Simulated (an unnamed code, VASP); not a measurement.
## One calculation of NaF, two programs

```
CELL_PARAMETERS angstrom
0.00000 2.32330 2.32330
2.32330 0.00000 2.32330
2.32330 2.32330 0.00000
ATOMIC_POSITIONS crystal
Na 0.00000 0.00000 0.00000
F 0.50000 0.50000 0.50000
```

Alike in both runs: task single point; functional PBE; k mesh 6 × 6 × 6; occupations gaussian, width 0.05 eV; no spin polarisation.

|  | VASP | unnamed code |
| --- | --- | --- |
| version | VASP 6.6.1 | unnamed code |
| potentials or method | VASP PAW PBE potentials, release 64 (Na_pv, F) | scalar-relativistic, plane waves, PAW |
| plane-wave cutoff (eV) | 600 | 420 |
| valence electrons in the cell | 14 | 16 |

The unnamed code gave:

| Quantity | Value |
| --- | --- |
| gap on the k mesh at the Fermi level (eV) | 6.27 |
| least direct gap on the mesh (eV) | 6.27 |
| pressure (GPa) | 1.7 |

Task: Which values does VASP return?

Result: gap on the k mesh at the Fermi level (eV): 6.26; least direct gap on the mesh (eV): 6.26; pressure (GPa): 1.5.

VASP's potentials hold 14 valence electrons a cell and the unnamed code's 16, so a difference there can come from the potentials and not from the codes.

Time and hardware:

- unnamed code: 0.29 s of wall time on 4 threads of an Arm Neoverse V2, started by `dft run input.yaml --threads 4 --pin off --max-ram 8192MiB --backend cpu --events-out ev --progress --plain --runs-dir out`.

Each run was timed once on a shared host, so it is rough. A time includes anything else that the run computed. The unnamed code was a development build. These times show the scale of the cost.
